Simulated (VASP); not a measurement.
Write the native input for VASP 6.6.1 that does the following.

```
Task                   : single point
Functional             : PBE
Potentials or basis    : VASP PAW PBE potentials, release 64 (Ru_pv, F)
Cutoff                 : 600 eV
k mesh                 : 8 × 14 × 6
Occupations            : gaussian, width 0.1 eV
Spin                   : no spin polarisation
Dipole correction      : no
Further INCAR settings : ALGO = Normal; EDIFF = 1e-06; NBANDS = 44
```

The structure of Ru2F lies in POSCAR:

```
Ru2F
1.0
    4.9107128958      0.0000000000      0.0120804247
    0.0000000000      2.6786744137      0.0000000000
   -1.6626346547      0.0000000000      6.1668381115
Ru F
4 2
Direct
    0.7997534812      0.7500000000      0.9015975110
    0.2191620746      0.2500000000      0.4587676614
    0.2002465188      0.2500000000      0.0984024890
    0.7808379254      0.7500000000      0.5412323386
    0.3969691091      0.2500000000      0.8238815311
    0.6030308909      0.7500000000      0.1761184689
```

The input as run:

INCAR

```
SYSTEM = Ru2F
PREC = Accurate ; ENCUT = 600
EDIFF = 1E-6 ; ISMEAR = 0
SIGMA = 0.1 ; LREAL = .False.
LASPH = .True. ; NELM = 120
ALGO = Normal ; ISIF = 2
LWAVE = .False. ; LCHARG = .True.
GGA = PE ; LELF = .True.
LVHAR = .True. ; NBANDS = 44
GGA_COMPAT = .False.
```

KPOINTS

```
Automatic mesh
0
Gamma
  8 14 6
  0 0 0
```

Potentials or basis: VASP PAW PBE potentials, release 64 (Ru_pv, F).

Run with:

```console
$ cat potpaw_PBE.64/Ru_pv/POTCAR potpaw_PBE.64/F/POTCAR > POTCAR
$ mpirun -np 1 vasp_std > vasp.out
```

Results of the run:

The pressure is 0.0 GPa and the largest force is 0.090 eV/Å. The band gap on the k mesh is zero (bands 35 and 36 overlap by 1.66 eV).

Run time: 14 min on 1 thread of Oxide Virtual Turin-like Processor, on a shared host, peak memory 0.68 GiB.
